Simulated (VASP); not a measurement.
# AlCu (P1) in VASP: single point with PBEsol

Aim: the single point of AlCu with PBEsol.

Everything below comes from runs of VASP 6.6.1. Logs are shortened: lines on timing, memory, paths and dates and some standing lists are left out, and cuts for length are marked.

### 1 The cell of the first run

The typed cell holds 2 atoms: a = 2.998 Å, b = 2.998 Å, c = 2.998 Å, α = 90.00°, β = 90.00°, γ = 90.00°.

### 2 Single point, PBEsol (one atom moved)

INCAR reads:

```
ALGO = Normal
EDIFF = 1E-6
ENCUT = 520
GGA = PS
ISIF = 2
ISMEAR = 0
LASPH = True
LCHARG = False
LREAL = False
LWAVE = False
NBANDS = 14
NELM = 100
PREC = Accurate
SIGMA = 0.1
```

KPOINTS reads:

```
k-points
0
Gamma
  12 12 12
```

POSCAR reads:

```
AlCu
1.0
    2.9975090000      0.0000000000      0.0000000000
    0.0000000000      2.9975090000      0.0000000000
    0.0000000000      0.0000000000      2.9975090000
Al Cu
1 1
Direct
    0.0378280766      0.0264286112      0.0193594081
    0.5000000000      0.5000000000      0.5000000000
```

Potentials or basis: VASP PAW PBE potentials, release 64 (Al, Cu).

The run is started by

```
$ cat potpaw_PBE.64/Al/POTCAR potpaw_PBE.64/Cu/POTCAR > POTCAR
$ mpirun -np 1 vasp_std > vasp.out
```

OUTCAR:

```text
EDIFF = 1E-6
   ENCUT = 520
   GGA = PS
   ISIF = 2
   ISMEAR = 0
   LASPH = True
   LREAL = False
   NELM = 100
   PREC = Accurate

 ion  position               nearest neighbor table
   1  0.038  0.026  0.019-   2 2.45   2 2.52   2 2.55   2 2.59   2 2.61   2 2.65   2 2.68   2 2.74

   2  0.500  0.500  0.500-   1 2.45   1 2.52   1 2.55   1 2.59   1 2.61   1 2.65   1 2.68   1 2.74

  LATTYP: Found a simple cubic cell.
 ALAT       =     2.9975090000

  Lattice vectors:

 A1 = (   2.9975090000,   0.0000000000,   0.0000000000)
 A2 = (   0.0000000000,   2.9975090000,   0.0000000000)
 A3 = (   0.0000000000,   0.0000000000,   2.9975090000)

Analysis of symmetry for initial positions (statically):
=====================================================================
 Subroutine PRICEL returns:
 Original cell was already a primitive cell.

 Routine SETGRP: Setting up the symmetry group for a
 simple cubic supercell.

 Subroutine GETGRP returns: Found  1 space group operations
 (whereof  1 operations were pure point group operations)
 out of a pool of 48 trial point group operations.

The static configuration has the point symmetry C_1 .

Analysis of symmetry for dynamics (positions and initial velocities):
=====================================================================
 Subroutine PRICEL returns:
 Original cell was already a primitive cell.

 Routine SETGRP: Setting up the symmetry group for a
 simple cubic supercell.

 Subroutine GETGRP returns: Found  1 space group operations
 (whereof  1 operations were pure point group operations)
 out of a pool of 48 trial point group operations.

The dynamic configuration has the point symmetry C_1 .

 Subroutine INISYM returns: Found  1 space group operations
 (whereof  1 operations are pure point group operations),
 and found     1 'primitive' translations

----------------------------------------------------------------------------------------

                                     Primitive cell

  volume of cell :      26.9328

  direct lattice vectors                    reciprocal lattice vectors
     2.997509000  0.000000000  0.000000000     0.333610341  0.000000000  0.000000000
     0.000000000  2.997509000  0.000000000     0.000000000  0.333610341  0.000000000
     0.000000000  0.000000000  2.997509000     0.000000000  0.000000000  0.333610341

  length of vectors
     2.997509000  2.997509000  2.997509000     0.333610341  0.333610341  0.333610341

  position of ions in fractional coordinates (direct lattice)
     0.037828077  0.026428611  0.019359408
     0.500000000  0.500000000  0.500000000

  ion indices of the primitive-cell ions
   primitive index   ion index
                 1           1
                 2           2

----------------------------------------------------------------------------------------

 KPOINTS: k-points

Automatic generation of k-mesh.
 Grid dimensions read from file:
 generate k-points for:   12   12   12

 Generating k-lattice:

  Cartesian coordinates                     Fractional coordinates (reciprocal lattice)
     0.027800862  0.000000000  0.000000000     0.083333333  0.000000000  0.000000000
     0.000000000  0.027800862  0.000000000     0.000000000  0.083333333  0.000000000
     0.000000000  0.000000000  0.027800862     0.000000000  0.000000000  0.083333333

  Length of vectors
     0.027800862  0.027800862  0.027800862

  Shift w.r.t. Gamma in fractional coordinates (k-lattice)
     0.000000000  0.000000000  0.000000000

 Subroutine IBZKPT returns following result:
 ===========================================

 Found    868 irreducible k-points:

 Following reciprocal coordinates:
            Coordinates               Weight
  0.000000  0.000000  0.000000      1.000000
  0.083333  0.000000  0.000000      2.000000
  0.000000  0.083333  0.000000      2.000000
  0.000000  0.000000  0.083333      2.000000
  0.166667  0.000000  0.000000      2.000000
  0.000000  0.166667  0.000000      2.000000
[... 16 lines left out ...]
 -0.083333  0.083333  0.000000      2.000000
 -0.083333  0.000000  0.083333      2.000000
 [... further k-points ...]
   k-points           NKPTS =    868   k-points in BZ     NKDIM =    868   number of bands    NBANDS=     14
   number of dos      NEDOS =    301   number of ions     NIONS =      2
   total plane-waves  NPLWV =  13824
   dimension x,y,z NGX =    24 NGY =   24 NGZ =   24
   dimension x,y,z NGXF=    48 NGYF=   48 NGZF=   48
   ions per type =               1   1
   NGX,Y,Z   is equivalent  to a cutoff of  13.31, 13.31, 13.31 a.u.
   NGXF,Y,Z  is equivalent  to a cutoff of  26.62, 26.62, 26.62 a.u.
 SYSTEM =  unknown system
   PREC   = accura    normal or accurate (medium, high low for compatibility)
   ISTART =      0    job   : 0-new  1-cont  2-samecut
   ICHARG =      2    charge: 1-file 2-atom 10-const
   ISPIN  =      1    spin polarized calculation?
   LNONCOLLINEAR =      F non collinear calculations
   LSORBIT =      F    spin-orbit coupling
   LASPH  =      T    aspherical Exc in radial PAW
   ENCUT  =  520.0 eV  38.22 Ry    6.18 a.u.   5.57  5.57  5.57*2*pi/ulx,y,z
   NELM   =    100;   NELMIN=  2; NELMDL= -5     # of ELM steps
   EDIFF  = 0.1E-05   stopping-criterion for ELM
   LREAL  =      F    real-space projection
[... 7 lines left out ...]
   TEBEG  =    0.0;   TEEND  =   0.0 temperature during run
   PSTRESS=    0.0 pullay stress
   NELECT =      14.0000    total number of electrons
   NUPDOWN=      -1.0000    fix difference up-down
   EMIN   =  10.00;   EMAX   =-10.00  energy-range for DOS
   EFERMI =   0.00;   METHOD = LEGACY
   ISMEAR =     0;   SIGMA  =   0.10  broadening in eV -4-tet -1-fermi 0-gaus
   EFERMI_NEDOS =   21; number of points for ismear=-14 and -15
   IALGO  =     38    algorithm
   IMIX   =      4    mixing-type and parameters
     AMIX     =   0.40;   BMIX     =  1.00
     AMIX_MAG =   1.60;   BMIX_MAG =  1.00
  volume/ion in A,a.u.               =      13.47        90.88
  Fermi-wavevector in a.u.,A,eV,Ry     =   1.316306  2.487459 23.574307  1.732663
  Thomas-Fermi vector in A             =   2.446428
   LORBIT       =      0    0 simple, 1 ext, 2 COOP (PROOUT), +10 PAW based schemes
   GGA     = PS    functional components
   LHFCALC =     F    Hartree Fock is set to
   AEXX    =    0.0000 exact exchange contribution
   IVDW    =     0    specifies the selected vdW correction
   LEPSILON=     F    determine dielectric tensor
   LRPA    =     F    only Hartree local field effects (RPA)
 non-spin polarized calculation
 Gauss-broadening in eV      SIGMA  =   0.10
  energy-cutoff  :      520.00
  volume of cell :       26.93
 maximum number of plane-waves:       743
 NGX is ok and might be reduce to    24
   NGX = 11   NGY = 11   NGZ = 11

 number of electron      14.0000020 magnetization

 Free energy of the ion-electron system (eV)
  ---------------------------------------------------
  ext. energy  EPLUGINS =         0.00000000
  ---------------------------------------------------
  free energy    TOTEN  =        -8.66223094 eV

  energy without entropy =       -8.65932128  energy(sigma->0) =       -8.66077611

 E-fermi :   8.9114     XC(G=0): -11.6043

 val. band max:        8.9107232383   @ k =  -0.3333  -0.3333   0.0833
 cond. band min:       8.9123770117   @ k =   0.3333   0.3333   0.0833
 fundamental gap:      0.0016537734
 Fermi energy:         8.9113812367

 k-point     1 :       0.0000    0.0000    0.0000
  band No.  band energies     occupation
      1      -2.5184      2.00000
      2       4.0457      2.00000
      3       4.0511      2.00000
      4       5.0432      2.00000
      5       5.0651      2.00000
      6       5.0667      2.00000
      7      12.7908      0.00000
      8      12.7949      0.00000
      9      12.8162      0.00000
     10      15.2786      0.00000
     11      15.2835      0.00000
     12      18.8592      0.00000
     13      27.2111      0.00000
     14      27.2168      0.00000

 k-point     2 :       0.0833    0.0000    0.0000
  band No.  band energies     occupation
      1      -2.4011      2.00000
      2       4.0562      2.00000
      3       4.0630      2.00000
      4       5.0195      2.00000
      5       5.0331      2.00000
      6       5.0619      2.00000
      7      11.5285      0.00000
      8      12.9324      0.00000
      9      12.9482      0.00000
     10      15.3255      0.00000
     11      16.3144      0.00000
     12      19.3741      0.00000
     13      25.9154      0.00000
     14      25.9459      0.00000

 k-point     3 :       0.0000    0.0833    0.0000
  band No.  band energies     occupation
      1      -2.4010      2.00000
      2       4.0526      2.00000
      3       4.0667      2.00000
      4       5.0155      2.00000
      5       5.0335      2.00000
      6       5.0655      2.00000
      7      11.5195      0.00000
      8      12.9334      0.00000
      9      12.9642      0.00000
     10      15.3224      0.00000
     11      16.3039      0.00000
     12      19.3802      0.00000
     13      25.9212      0.00000
     14      25.9647      0.00000
[... 324 lines left out ...]
 k-point    23 :      -0.0833    0.0833    0.0000
  band No.  band energies     occupation
      1      -2.2842      2.00000
      2       4.0696      2.00000
      3       4.0741      2.00000
      4       4.9934      2.00000
      5       5.0230      2.00000
      6       5.0366      2.00000
      7      11.4434      0.00000
      8      11.8866      0.00000
      9      13.0808      0.00000
     10      15.8572      0.00000
     11      16.9704      0.00000
     12      19.7857      0.00000
     13      24.5822      0.00000
     14      25.8839      0.00000

 k-point    24 :      -0.0833    0.0000    0.0833
  band No.  band energies     occupation
      1      -2.2841      2.00000
      2       4.0679      2.00000
      3       4.0759      2.00000
      4       4.9901      2.00000
      5       5.0255      2.00000
      6       5.0372      2.00000
      7      11.4485      0.00000
      8      11.8754      0.00000
      9      13.0913      0.00000
     10      15.8504      0.00000
     11      16.9720      0.00000
     12      19.7849      0.00000
     13      24.5840      0.00000
     14      25.8953      0.00000

 [... further k-points ...]
[... 5 lines left out ...]
  --------------------------------------------------------------------------------------
  -------------------------------------------------------------------------------------
  Total       -0.5474507     -0.5109379     -0.4939924      0.1719835      0.0913293      0.1274747
  in kB      -32.5667271    -30.3946575    -29.3866016     10.2309466      5.4329940      7.5832080
  external PRESSURE =     -30.7826621 kB  Pullay stress =       0.0000000 kB

 VOLUME and BASIS-vectors are now :
 -----------------------------------------------------------------------------
  energy-cutoff  :      520.00
  volume of cell :       26.93
      direct lattice vectors                 reciprocal lattice vectors
     2.997509000  0.000000000  0.000000000     0.333610341  0.000000000  0.000000000
     0.000000000  2.997509000  0.000000000     0.000000000  0.333610341  0.000000000
     0.000000000  0.000000000  2.997509000     0.000000000  0.000000000  0.333610341

 POSITION                                       TOTAL-FORCE (eV/Angst)
 -----------------------------------------------------------------------------------
      0.11339      0.07922      0.05803        -0.439667     -0.314500     -0.232810
      1.49875      1.49875      1.49875         0.439667      0.314500      0.232810
 -----------------------------------------------------------------------------------
    total drift:                                0.000351      0.000243      0.000180

  FREE ENERGIE OF THE ION-ELECTRON SYSTEM (eV)
  ---------------------------------------------------
  free  energy   TOTEN  =        -8.6622309411 eV

  energy  without entropy=       -8.6593212849  energy(sigma->0) =       -8.66077611
```

Wall time 2.6 min (1 thread of AMD EPYC 9R45 (Zen 5), shared host); peak memory 0.39 GiB.

Results:

* Free energy: -8.6622 eV
* Pressure: -3.1 GPa
* Largest force: 0.589 eV/Å
* Band gap on the k mesh: zero (band 7 reaches 12.79 eV, above the bottom of band 8 at 8.10 eV)

Forces on the atoms (eV/Å):
```
Al  -0.440 -0.315 -0.233
Cu   0.440  0.315  0.233
```

Stress tensor (GPa, compression positive):
```
-3.26  1.02  0.76
 1.02 -3.04  0.54
 0.76  0.54 -2.94
```

Levels at points of the mesh, in eV from the Fermi level:
```csv
k point,band 5,band 6,band 7,band 8,band 9,band 10
"(0.00, 0.00, 0.00)",-3.85,-3.84,3.88,3.88,3.90,6.37
"(0.50, 0.00, 0.00)",-4.28,-3.80,-3.11,7.28,7.97,7.99
"(0.00, 0.50, 0.00)",-4.28,-3.80,-3.11,7.28,8.03,8.06
"(0.00, 0.00, 0.50)",-4.28,-3.80,-3.11,7.27,8.07,8.10
"(0.50, 0.50, 0.00)",-3.65,-3.61,-3.47,-0.80,-0.10,10.19
"(0.00, 0.50, 0.50)",-3.62,-3.61,-3.47,-0.81,-0.10,10.20
"(0.50, 0.00, 0.50)",-3.64,-3.61,-3.47,-0.81,-0.10,10.19
"(0.50, 0.50, 0.50)",-3.45,0.67,0.73,0.78,1.78,2.26
```

Caveat: the cell differs from its parent crystal (one atom moved); the PAW data sets were made with another functional, which shifts forces and pressure a little.
